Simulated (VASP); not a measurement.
## ZnGe2N2: single point with PBE

ZnGe2N2:

```
CELL_PARAMETERS angstrom
-1.93222 1.93222 4.30662
1.93222 -1.93222 4.30662
1.93222 1.93222 -4.30662
ATOMIC_POSITIONS crystal
Zn 0.50000 0.50000 0.00000
Ge 0.16196 0.16196 0.00000
Ge 0.83804 0.83804 0.00000
N 0.75000 0.25000 0.50000
N 0.25000 0.75000 0.50000
```

The cell was generated, and may not be a known phase.

```
Program             : VASP 6.6.1
Task                : single point
Functional          : PBE
Potentials or basis : VASP PAW PBE potentials, release 64 (Zn, Ge_d, N)
Cutoff              : 520 eV
k mesh              : 14 × 14 × 14
Occupations         : gaussian, width 0.1 eV
Spin                : no spin polarisation
```

- Pressure: 0.1 GPa
- Largest force: 0.014 eV/Å
- Band gap on the k mesh: zero (bands 25 and 26 overlap by 0.83 eV)

Forces on the atoms (eV/Å):
```
Zn   0.000  0.000  0.000
Ge   0.000  0.000 -0.014
Ge   0.000  0.000  0.014
N    0.000  0.000  0.000
N    0.000  0.000  0.000
```

Stress tensor (GPa, compression positive):
```
0.14 0.00 0.00
0.00 0.14 0.00
0.00 0.00 0.06
```

Levels at points of the mesh, in eV from the Fermi level:
| k point | band 21 | band 22 | band 23 | band 24 | band 25 | band 26 | band 27 | band 28 | band 29 | band 30 |
| --- | --- | --- | --- | --- | --- | --- | --- | --- | --- | --- |
| (0.00, 0.00, 0.00) | -5.87 | -2.43 | -2.43 | -2.08 | -1.93 | 0.35 | 1.75 | 1.75 | 2.15 | 4.75 |
| (0.50, 0.00, 0.00) | -4.93 | -4.83 | -4.72 | -1.67 | -0.13 | 2.03 | 3.83 | 4.45 | 4.77 | 4.99 |
| (0.50, 0.50, 0.00) | -4.19 | -3.41 | -0.74 | -0.74 | -0.45 | 0.20 | 0.23 | 3.53 | 5.50 | 5.69 |
| (0.50, 0.50, 0.50) | -3.19 | -2.26 | -2.26 | -1.70 | -1.41 | -0.07 | 4.36 | 4.36 | 4.64 | 4.68 |

Run time: 7.9 min on 1 thread of AMD EPYC 9R45 96-Core Processor (Zen 5), on a shared host, peak memory 0.56 GiB.
